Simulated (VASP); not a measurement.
Here is a VASP 6.6.1 calculation.

The input INCAR:

```
ALGO     = Normal         # electronic algorithm
EDIFF    = 1E-6           # SCF threshold, eV
ENCUT    = 600            # plane-wave cutoff, eV
GGA      = PE             # functional
GGA_COMPAT= F            
ISIF     = 2              # what is computed and relaxed
ISMEAR   = -1             # smearing method
LASPH    = T              # aspherical terms in the spheres
LCHARG   = F              # write CHGCAR
LREAL    = F              # projectors in reciprocal space
LWAVE    = F              # write WAVECAR
NBANDS   = 18             # bands
NELM     = 120            # most SCF steps
PREC     = Accurate       # precision mode
SIGMA    = 0.08           # smearing width, eV
```

File KPOINTS:

```
k-points
0
Gamma
  10 10 14
```

The input POSCAR:

```
F
1.0
    3.6188875890      0.0000000000      0.0000000000
   -1.8094437945      3.1340485855      0.0000000000
    0.0000000000      0.0000000000      1.6194823803
F
3
Direct
    0.0000000000      0.0000000000      0.0000000000
    0.3333333333      0.6666666667      0.5000000000
    0.6666666667      0.3333333333      0.5000000000
```

Potentials or basis: VASP PAW PBE potentials, release 64 (F).

Launch:

```console
$ cat potpaw_PBE.64/F/POTCAR > POTCAR
$ mpirun -np 1 vasp_std > vasp.out
```

What does it give for the band gap on the k mesh?

Zero (an odd number of electrons rules out a gap without spin polarisation).

Predict the pressure.

109.0 GPa.

Stress tensor (GPa, compression positive):
```
108.89   0.00   0.00
  0.00 108.89   0.00
  0.00   0.00 109.12
```

Caveat: the cell stands under pressure; an odd number of electrons without spin polarisation forces a metal; a magnetic or distorted state may lie lower.

Cost: the PBE single point behind this (3 atoms in its input) needed 47 s of wall time on one MPI rank of Intel Xeon (Emerald Rapids). The host was shared with other jobs, which can slow a run.
